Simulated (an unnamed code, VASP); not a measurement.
One calculation of ZrS, two programs

```xyz
2
Lattice="0.0000 2.5702 2.5702 2.5831 -0.0129 2.5831 2.5831 2.5831 -0.0129" Properties=species:S:1:pos:R:3 pbc="T T T"
Zr    0.0000    0.0000    0.0000
S     2.5831    2.5702    2.5702
```

Change from the starting cell: strain -0.0100 x Voigt [0, 0, 0, 1, 0, 0], atoms carried along.

Alike in both runs: task single point; functional PBEsol; k mesh 20 × 20 × 20; occupations gaussian, width 0.15 eV; no spin polarisation.

|  | VASP | unnamed code |
| --- | --- | --- |
| version | VASP 6.6.1 | unnamed code |
| potentials or method | VASP PAW PBE potentials, release 64 (Zr_sv, S) | scalar-relativistic, plane waves, PAW |
| plane-wave cutoff (eV) | 520 | 420 |
| valence electrons in the cell | 18 | 18 |

|  | VASP | unnamed code | unnamed code less VASP |
| --- | --- | --- | --- |
| gap on the k mesh at the Fermi level (eV) | none | none | - |
| pressure (GPa) | 0.2 | 0.0 | -0.23 |
| traceless stress, the component that is largest in VASP (GPa) | 0.30 | 0.30 | +0.005 |

VASP's potentials were made for PBE, not for PBEsol. A gap of «none» marks a metal or a gap that the smearing closes. With one functional, cell and mesh, what is left measures potentials, basis and numerics.

Cost of the runs:

|  | VASP | unnamed code |
| --- | --- | --- |
| wall time | not given | 19 s |
| run on | 1 core | 1 thread |
| processor | virtual AMD Turin | Intel Xeon 6975P-C (Granite Rapids) |
| launch command | `mpirun -np 1 vasp_std > vasp.out` | `dft run input.yaml --threads 1 --pin off --max-ram 2560MiB --backend cpu --events-out ev --progress --plain --runs-dir out` |

Each time is that of a single run on a shared host, so it is rough. A run may also have computed things that aren't shown. The unnamed code was a development build.
